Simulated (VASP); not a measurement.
Set up this calculation in VASP 6.6.1, as the native input.

| Property | Result |
| --- | --- |
| Task | single point |
| Functional | LDA |
| Potentials or basis | VASP PAW LDA potentials, release 64 (Hf_pv, O) |
| Cutoff | 600 eV |
| k mesh | 8 × 8 × 8 |
| Occupations | gaussian, width 0.05 eV |
| Spin | no spin polarisation |
| Dipole correction | no |
| Further INCAR settings | ALGO = Normal; EDIFF = 1e-06; NBANDS = 18 |

The structure of HfO2 lies in POSCAR:

```
HfO2
1.0
    0.0000000000      2.3529000000      2.3529000000
    2.3529000000      0.0000000000      2.3529000000
    2.3529000000      2.3529000000      0.0000000000
Hf O
1 2
Direct
    0.0000000000      0.0000000000      0.0000000000
    0.2500000000      0.2500000000      0.2500000000
    0.7500000000      0.7500000000      0.7500000000
```

This cell differs from its parent crystal: strain -0.080 along x and y, -0.080 along z.

One way to write it, as run:

INCAR

```
SYSTEM = HfO2
  ALGO = Normal
  EDIFF = 1E-6
  ENCUT = 600
  GGA_COMPAT = .False.
  ISIF = 2
  ISMEAR = 0
  LASPH = .True.
  LCHARG = .False.
  LREAL = .False.
  LWAVE = .False.
  NBANDS = 18
  NELM = 120
  PREC = Accurate
  SIGMA = 0.05
```

KPOINTS

```
k-points
0
Gamma
  8 8 8
  0 0 0
```

Potentials or basis: VASP PAW LDA potentials, release 64 (Hf_pv, O).

Run with:

```sh
$ cat potpaw_LDA.64/Hf_pv/POTCAR potpaw_LDA.64/O/POTCAR > POTCAR
$ mpirun -np 1 vasp_std > vasp.out
```

It gave:

```
Pressure               : 70.8 GPa
Band gap on the k mesh : 4.12 eV (least direct gap 4.18 eV)
```

Caveat: the cell differs from its parent crystal (strain -0.080 along x and y, -0.080 along z); the cell stands under pressure; spin-orbit coupling is left out, which moves the levels of the heavy elements.

Wall time 15 s on 1 thread of Intel Xeon 8481C (shared host), peak memory 0.15 GiB.
